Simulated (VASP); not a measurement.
# AlIn16P16 (a cell with a defect) in VASP: single point with PBE

Aim: the single point of AlIn16P16 (a cell with a defect) with PBE.

All numbers are computed with VASP 6.6.1; they aren't measurements. Logs are shortened: lines on timing, memory, paths and dates and some standing lists are left out, and cuts for length are marked.

## (1) The cell of the first run

The cell holds a defect, 33 atoms: a = 10.233 Å, b = 10.233 Å, c = 10.233 Å, α = 109.47°, β = 109.47°, γ = 109.47°.

## (2) Single point, PBE, collinear spin

File INCAR:

```
SYSTEM = AlIn16P16
PREC = Accurate ; ENCUT = 400
EDIFF = 1E-6 ; ISMEAR = -1
SIGMA = 0.01 ; LREAL = Auto
LASPH = .True. ; NELM = 200
ALGO = Normal ; ISIF = 2
LWAVE = .False. ; LCHARG = .False.
ISPIN = 2 ; MAGMOM = 0.01 0.01 0.06 0.02 0.03 0.01 0 0 0.01 0 0.01 0 0.01 0 0 0.03 0.02 0.09 0.03 0.02 0.03 0 0 0.02 0 0.02 0 0.03 0 0 0.02 0.03 0.01
LORBIT = 11 ; NUPDOWN = 1.0
GGA = PE ; NBANDS = 172
GGA_COMPAT = .False.
```

File KPOINTS:

```
Automatic mesh
0
Gamma
  1 1 1
  0.25 0.25 0.25
```

File POSCAR:

```
AlIn16P16
1.0
   -5.9082634700      5.9082634700     -5.9082634700
    5.9082634700      5.9082634700      5.9082634700
    5.9082634700     -5.9082634700     -5.9082634700
In P Al
16 16 1
Direct
   -0.0044970066      0.0102947339     -0.0186092751
   -0.0042751986      0.3188003564      0.7467753465
   -0.0047525809      0.4901600131      0.4545271235
   -0.0045568381      0.7552527951      0.2338227648
    0.2302295771      0.0103461026      0.7467851633
    0.2388926132      0.2406096152      0.4864418309
    0.2558442100      0.5009455849      0.2506649386
    0.2874075451      0.7823115072      0.0390432825
    0.4918290314     -0.0027326980      0.5035713142
    0.5084119920      0.2681802374      0.2597324083
    0.4992364533      0.5009690267      0.0071412692
    0.4826422373      0.7551112984      0.7468294233
    0.7519756901     -0.0028883275      0.2429460885
    0.7350715692      0.2405120400     -0.0099582560
    0.7037911429      0.4902740906      0.7467706920
    0.7608720435      0.7756877335      0.5121736726
   -0.0044419989      0.0461071178      0.7467814397
   -0.0045737635      0.2503567262      0.4811302872
   -0.0045671626      0.5000443895      0.2153397536
   -0.0045879809      0.7561310566     -0.0224890953
    0.2400398200     -0.0044573165      0.4934902641
    0.2487354377      0.2487719966      0.2445948809
    0.2610444690      0.5159333221      0.0124431655
    0.2263930014      0.7562224540      0.7468072510
    0.5268080910      0.0314188765      0.2781841075
    0.4933433512      0.2488465532      0.0000865737
    0.4644571986      0.5000103694      0.7467905794
    0.4977121476      0.7510048464      0.5023103684
    0.7422366186     -0.0044781348     -0.0086879166
    0.7302707508      0.2504183348      0.7467995499
    0.7646961790      0.5253998939      0.5160100790
    0.7509134490      0.7509866516      0.2489830569
   -0.0040075227      0.5858374491      0.7467508046
```

Potentials or basis: VASP PAW PBE potentials, release 64 (In_d, P, Al).

Started as:

```bash
$ cat potpaw_PBE.64/In_d/POTCAR potpaw_PBE.64/P/POTCAR potpaw_PBE.64/Al/POTCAR > POTCAR
$ mpirun -np 1 vasp_std > vasp.out
```

OUTCAR:

```text
SYSTEM = AlIn16P16
   PREC = Accurate
   ENCUT = 400
   EDIFF = 1E-6
   ISMEAR = -1
   LREAL = Auto
   LASPH = .True.
   NELM = 200
   ISIF = 2
   ISPIN = 2
   LORBIT = 11
   NUPDOWN = 1.0
   GGA = PE

 ion  position               nearest neighbor table
   1  0.996  0.010  0.981-  17 2.55  22 2.58  29 2.58  20 2.59  16 3.92   5 3.92
   2  0.996  0.319  0.747-  30 2.57  23 2.57  18 2.57  33 2.73  17 2.79  15 3.94   8 3.94   3 3.94

   3  0.995  0.490  0.455-  19 2.48  18 2.56  31 2.74  24 2.74  33 2.82  14 3.89   7 3.89   2 3.94

   4  0.995  0.755  0.234-  32 2.55  21 2.55  19 2.55  20 2.63
   5  0.230  0.010  0.747-  17 2.55  21 2.58  26 2.58  24 2.59   1 3.92  16 3.92
   6  0.239  0.241  0.486-  18 2.51  21 2.54  22 2.54  27 2.56  15 3.89
   7  0.256  0.501  0.251-  23 2.51  22 2.54  28 2.54  19 2.56   3 3.89
   8  0.287  0.782  0.039-  25 2.48  23 2.56  20 2.74  24 2.74  33 2.82   9 3.89  13 3.89   2 3.94
[... 11 lines left out ...]
  18  0.995  0.250  0.481-   6 2.51  13 2.51   3 2.56   2 2.57
  19  0.995  0.500  0.215-   3 2.48   4 2.55   7 2.56  14 2.56
  20  0.995  0.756  0.978-  33 2.43   1 2.59   4 2.63  15 2.74   8 2.74
  21  0.240  0.996  0.493-   6 2.54   9 2.54   4 2.55   5 2.58
  22  0.249  0.249  0.245-   7 2.54   6 2.54  10 2.55   1 2.58
  23  0.261  0.516  0.012-  11 2.51   7 2.51   8 2.56   2 2.57
  24  0.226  0.756  0.747-  33 2.42   5 2.59  12 2.63   3 2.74   8 2.74
  25  0.527  0.031  0.278-   8 2.48  10 2.55  13 2.56   9 2.56
  26  0.493  0.249  0.000-  11 2.54  14 2.54  10 2.55   5 2.58
  27  0.464  0.500  0.747-  15 2.48  12 2.55  11 2.56   6 2.56
  28  0.498  0.751  0.502-   9 2.54   7 2.54  12 2.55  16 2.58
  29  0.742  0.996  0.991-  14 2.54  13 2.54  12 2.55   1 2.58
  30  0.730  0.250  0.747-   9 2.51  14 2.51  15 2.56   2 2.57
  31  0.765  0.525  0.516-  33 2.43  16 2.59  10 2.63  15 2.74   3 2.74
  32  0.751  0.751  0.249-  13 2.54  11 2.54   4 2.55  16 2.58
  33  0.996  0.586  0.747-  24 2.42  31 2.43  20 2.43   2 2.73   3 2.82   8 2.82  15 2.82

  LATTYP: Found a body centered cubic cell.
 ALAT       =    11.8165269400

  Lattice vectors:

 A1 = (  -5.9082634700,   5.9082634700,  -5.9082634700)
 A2 = (   5.9082634700,   5.9082634700,   5.9082634700)
 A3 = (   5.9082634700,  -5.9082634700,  -5.9082634700)

Analysis of symmetry for initial positions (statically):
=====================================================================
 Subroutine PRICEL returns:
 Original cell was already a primitive cell.

 Routine SETGRP: Setting up the symmetry group for a
 body centered cubic supercell.

 Subroutine GETGRP returns: Found  1 space group operations
 (whereof  1 operations were pure point group operations)
 out of a pool of 48 trial point group operations.

The static configuration has the point symmetry C_1 .

Analysis of symmetry for dynamics (positions and initial velocities):
=====================================================================
 Subroutine PRICEL returns:
 Original cell was already a primitive cell.

 Routine SETGRP: Setting up the symmetry group for a
 body centered cubic supercell.

 Subroutine GETGRP returns: Found  1 space group operations
 (whereof  1 operations were pure point group operations)
 out of a pool of 48 trial point group operations.

The dynamic configuration has the point symmetry C_1 .

Analysis of structural, dynamic, and magnetic symmetry:
=====================================================================
 Subroutine PRICEL returns:
 Original cell was already a primitive cell.

 Routine SETGRP: Setting up the symmetry group for a
 body centered cubic supercell.

 Subroutine GETGRP returns: Found  1 space group operations
 (whereof  1 operations were pure point group operations)
 out of a pool of 48 trial point group operations.

The overall configuration has the point symmetry C_1 .

 Subroutine INISYM returns: Found  1 space group operations
 (whereof  1 operations are pure point group operations),
 and found     1 'primitive' translations

----------------------------------------------------------------------------------------

                                     Primitive cell

  volume of cell :     824.9727

  direct lattice vectors                    reciprocal lattice vectors
    -5.908263470  5.908263470 -5.908263470     0.000000000  0.084627235 -0.084627235
     5.908263470  5.908263470  5.908263470     0.084627235  0.084627235  0.000000000
     5.908263470 -5.908263470 -5.908263470     0.084627235  0.000000000 -0.084627235

  length of vectors
    10.233412515 10.233412515 10.233412515     0.119680983  0.119680983  0.119680983

[... 99 lines left out ...]
  0.250000  0.250000  0.250000      2.000000
   k-points           NKPTS =      1   k-points in BZ     NKDIM =      1   number of bands    NBANDS=    172
   number of dos      NEDOS =    301   number of ions     NIONS =     33
   total plane-waves  NPLWV = 343000
   dimension x,y,z NGX =    70 NGY =   70 NGZ =   70
   dimension x,y,z NGXF=   140 NGYF=  140 NGZF=  140
   ions per type =              16  16   1
   NGX,Y,Z   is equivalent  to a cutoff of  11.37, 11.37, 11.37 a.u.
   NGXF,Y,Z  is equivalent  to a cutoff of  22.74, 22.74, 22.74 a.u.
 SYSTEM =  AlIn16P16
   PREC   = accura    normal or accurate (medium, high low for compatibility)
   ISTART =      0    job   : 0-new  1-cont  2-samecut
   ICHARG =      2    charge: 1-file 2-atom 10-const
   ISPIN  =      2    spin polarized calculation?
   LNONCOLLINEAR =      F non collinear calculations
   LSORBIT =      F    spin-orbit coupling
   LASPH  =      T    aspherical Exc in radial PAW
   ENCUT  =  400.0 eV  29.40 Ry    5.42 a.u.  16.69 16.69 16.69*2*pi/ulx,y,z
   NELM   =    200;   NELMIN=  2; NELMDL= -5     # of ELM steps
   EDIFF  = 0.1E-05   stopping-criterion for ELM
   LREAL  =      T    real-space projection
   EDIFFG = 0.1E-04   stopping-criterion for IOM
   NSW    =      0    number of steps for IOM
   IBRION =     -1    ionic relax: 0-MD 1-quasi-New 2-CG
   NFREE  =      0    steps in history (QN), initial steepest desc. (CG)
   ISIF   =      2    stress and relaxation
   ISYM   =      2    0-nonsym 1-usesym 2-fastsym
   POTIM  = 0.5000    time-step for ionic-motion
   TEBEG  =    0.0;   TEEND  =   0.0 temperature during run
   PSTRESS=    0.0 pullay stress
   NELECT =     291.0000    total number of electrons
   NUPDOWN=       1.0000    fix difference up-down
   EMIN   =  10.00;   EMAX   =-10.00  energy-range for DOS
   EFERMI =   0.00;   METHOD = LEGACY
   ISMEAR =    -1;   SIGMA  =   0.01  broadening in eV -4-tet -1-fermi 0-gaus
   EFERMI_NEDOS =   21; number of points for ismear=-14 and -15
   IALGO  =     38    algorithm
   IMIX   =      4    mixing-type and parameters
     AMIX     =   0.40;   BMIX     =  1.00
     AMIX_MAG =   1.60;   BMIX_MAG =  1.00
  volume/ion in A,a.u.               =      25.00       168.70
  Fermi-wavevector in a.u.,A,eV,Ry     =   1.156714  2.185872 18.204421  1.337987
  Thomas-Fermi vector in A             =   2.293332
   LORBIT       =     11    0 simple, 1 ext, 2 COOP (PROOUT), +10 PAW based schemes
   GGA     = PE    functional components
   LHFCALC =     F    Hartree Fock is set to
   AEXX    =    0.0000 exact exchange contribution
   IVDW    =     0    specifies the selected vdW correction
   LEPSILON=     F    determine dielectric tensor
   LRPA    =     F    only Hartree local field effects (RPA)
 spin polarized calculation
  energy-cutoff  :      400.00
  volume of cell :      824.97
 maximum number of plane-waves:     14996
 NGX is ok and might be reduce to    70
   NGX = 33   NGY = 33   NGZ = 33

 number of electron     291.0000003 magnetization       0.9999815

 Free energy of the ion-electron system (eV)
  ---------------------------------------------------
  ext. energy  EPLUGINS =         0.00000000
  ---------------------------------------------------
  free energy    TOTEN  =      -133.46890580 eV

  energy without entropy =     -133.46890580  energy(sigma->0) =     -133.46890580

 E-fermi :   5.9460     XC(G=0):  -9.2868

 val. band max:        6.1862204464   @ k =   0.2500   0.2500   0.2500
 cond. band min:       6.3400470472   @ k =   0.2500   0.2500   0.2500
 fundamental gap:      0.1538266008
 Fermi energy:         6.4309114799

 spin component 1

 k-point     1 :       0.2500    0.2500    0.2500
  band No.  band energies     occupation
      1      -9.2542      1.00000
      2      -9.2460      1.00000
      3      -9.2445      1.00000
      4      -9.1811      1.00000
      5      -9.1811      1.00000
      6      -9.1701      1.00000
[... 149 lines left out ...]
    156       7.5763      0.00000
    157       7.5892      0.00000
 Fermi energy:         5.9460032603

 spin component 2

 k-point     1 :       0.2500    0.2500    0.2500
  band No.  band energies     occupation
      1      -9.2388      1.00000
      2      -9.2313      1.00000
      3      -9.2298      1.00000
      4      -9.1649      1.00000
      5      -9.1648      1.00000
      6      -9.1564      1.00000
[... 149 lines left out ...]
    156       7.6045      0.00000
    157       7.6207      0.00000
 [bands above 157 left out]

------------------------ aborting loop because EDIFF is reached ----------------------------------------

  FORCE on cell =-STRESS in cart. coord.  units (eV):
  Direction    XX          YY          ZZ          XY          YZ          ZX
  --------------------------------------------------------------------------------------
  -------------------------------------------------------------------------------------
  Total       17.4126242     17.4216212     17.4086931     -1.9080992     -1.9197473     -1.9342421
  in kB       33.8170140     33.8344869     33.8093794     -3.7057147     -3.7283364     -3.7564867
  external PRESSURE =      33.8202934 kB  Pullay stress =       0.0000000 kB

 VOLUME and BASIS-vectors are now :
 -----------------------------------------------------------------------------
  energy-cutoff  :      400.00
  volume of cell :      824.97
      direct lattice vectors                 reciprocal lattice vectors
    -5.908263470  5.908263470 -5.908263470     0.000000000  0.084627235 -0.084627235
     5.908263470  5.908263470  5.908263470     0.084627235  0.084627235  0.000000000
     5.908263470 -5.908263470 -5.908263470     0.084627235  0.000000000 -0.084627235

 POSITION                                       TOTAL-FORCE (eV/Angst)
 -----------------------------------------------------------------------------------
     -0.02256      0.14420    -11.61918         0.001062     -0.000266      0.000960
      0.41270      3.35442     -8.41159         0.001100     -0.000111      0.003006
     -0.29872      6.09071     -5.66966         0.000143      0.005648     -0.000751
     -0.03762      8.96209     -2.80059         0.003765      0.000736     -0.001784
      3.11307     -2.99082     -5.71133         0.001608     -0.000287      0.001014
      2.88417     -0.04100     -2.86388        -0.001953     -0.001450      0.000958
[... 25 lines left out ...]
      1.47149      7.40256     -1.47062         0.000727      0.000696      0.001532
      1.98870      4.93387     -6.83530         0.011738     -0.016590      0.011172
 -----------------------------------------------------------------------------------
    total drift:                               -0.002884      0.000825      0.005126

  FREE ENERGIE OF THE ION-ELECTRON SYSTEM (eV)
  ---------------------------------------------------
  free  energy   TOTEN  =      -133.4689057989 eV

  energy  without entropy=     -133.4689057989  energy(sigma->0) =     -133.46890580

 total charge

# of ion       s       p       d       tot
------------------------------------------
    1        0.833   0.719   9.895  11.447
    2        0.817   0.745   9.904  11.466
    3        0.873   0.686   9.894  11.453
    4        0.828   0.727   9.897  11.452
    5        0.833   0.719   9.895  11.447
    6        0.823   0.771   9.903  11.497
[... 25 lines left out ...]
   32        1.027   1.494   0.000   2.521
   33        0.479   0.353   0.000   0.831
--------------------------------------------------
tot         30.364  35.930 158.381 224.674

 magnetization (x)

# of ion       s       p       d       tot
------------------------------------------
    1        0.015   0.002   0.000   0.017
    2        0.008  -0.001   0.001   0.009
    3        0.036   0.008   0.002   0.046
    4        0.012   0.009  -0.000   0.021
    5        0.015   0.002   0.000   0.017
    6        0.001   0.006   0.001   0.007
[... 25 lines left out ...]
   32        0.006   0.000   0.000   0.006
   33        0.017   0.023   0.000   0.040
--------------------------------------------------
tot          0.290   0.180   0.009   0.479
```

Run time: 23 min. Hardware: 1 thread of Intel Xeon 8259CL, shared host; peak memory 0.98 GiB.

Results:

```yaml
Free_energy: -133.4689 eV
Pressure: 3.4 GPa
Largest_force: 0.023 eV/Å
Net_moment: 1.00 μB per cell
Site_moments: In +0.02, +0.01, +0.05 (each value once); P +0.01, +0.02, -0.00 (each value once); Al +0.04 μB
Valence_electrons_inside_the_program's_atomic_spheres: In 11.45, 11.47, 11.50 (each value once); P 2.50, 2.53, 2.52, 2.51 (each value once); Al 0.83
```

Forces in eV/Å, atoms in the order of the input:
```
In   0.001  0.000  0.001
In   0.001  0.000  0.003
In   0.000  0.006 -0.001
In   0.004  0.001 -0.002
In   0.002  0.000  0.001
In  -0.002 -0.001  0.001
In  -0.004  0.003 -0.003
In   0.001  0.008  0.000
In   0.000 -0.001  0.001
In  -0.002  0.001  0.003
In  -0.002 -0.001 -0.002
In   0.000  0.003  0.000
In  -0.003  0.003 -0.004
In  -0.001 -0.002  0.001
In   0.003  0.000  0.002
In   0.000  0.000  0.002
P   -0.003 -0.002 -0.003
P    0.001 -0.001 -0.004
P    0.006 -0.006 -0.004
P   -0.007  0.002 -0.001
P    0.001  0.002 -0.001
P    0.002  0.000  0.001
P   -0.004  0.001  0.001
P   -0.002  0.006 -0.003
P   -0.004 -0.006  0.004
P   -0.002  0.002  0.001
P   -0.002  0.000 -0.003
P    0.000  0.000  0.002
P    0.003  0.001  0.000
P    0.001 -0.002  0.001
P    0.000  0.001 -0.007
P    0.001  0.001  0.002
Al   0.012 -0.017  0.011
```

Caveat: the k points lie up to 0.75 Å⁻¹ apart; spin-orbit coupling is left out, which moves the levels of the heavy elements; the total moment is fixed, so each spin has its own Fermi level and the state may be an excited one.
